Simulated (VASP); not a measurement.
ScGa2AsP2:

```xyz
6
Lattice="5.0737 0.0000 0.0000 0.0000 5.0737 0.0000 0.0000 0.0000 5.0499" Properties=species:S:1:pos:R:3 pbc="T T T"
Sc    0.0000    0.0000    0.0000
Ga    0.0000    0.0000    2.5249
Ga    2.5369    2.5369    0.0000
P     0.0000    2.5369    2.5249
P     2.5369    0.0000    2.5249
As    2.5369    2.5369    2.5249
```

The cell was generated, and may not be a known phase.

* Program: VASP 6.6.1
* Task: relaxation of cell and atoms
* Functional: PBE
* Potentials or basis: VASP PAW PBE potentials, release 64 (Sc_sv, Ga_d, P, As)
* Cutoff: 600 eV
* k mesh: 4 × 4 × 4
* Occupations: gaussian, width 0.1 eV
* Spin: no spin polarisation

At the start: pressure 1.2 GPa; volume 21.67 Å³/atom.

Problem. Where does the relaxation end?

Solution. Over 4 steps the energy falls by 18.0 meV/atom and the volume is 21.82 Å³/atom (+0.7 %); space group P4/mmm (No. 123, to 0.1 Å) before and after.

The path:
| step | energy change (eV) | largest force (eV/Å) | pressure (GPa) | volume (Å³) |
| --- | --- | --- | --- | --- |
| 1 | 0.0000 | 0.0000 | 1.15 | 130.00 |
| 2 | -0.1023 | 0.0000 | -0.82 | 132.84 |
| 3 | -0.1026 | 0.0000 | -0.73 | 132.69 |
| 4 | -0.1078 | 0.0000 | -0.08 | 130.91 |

Final structure:
```
Sc Ga P As
1.0
     4.99862    0.00000    0.00000
     0.00000    4.99862    0.00000
     0.00000    0.00000    5.23917
Sc Ga P As
1 2 2 1
Direct
  0.00000 0.00000 0.00000
  0.00000 0.00000 0.50000
  0.50000 0.50000 0.00000
  0.00000 0.50000 0.50000
  0.50000 0.00000 0.50000
  0.50000 0.50000 0.50000
```

Run time: the PBE cell relaxation behind this (6 atoms in its input) took 2 min on one MPI rank of Intel Xeon 6975P-C (Granite Rapids). Launch command: `mpirun -np 1 vasp_std > vasp.out`. The host was shared, so the time is rough.
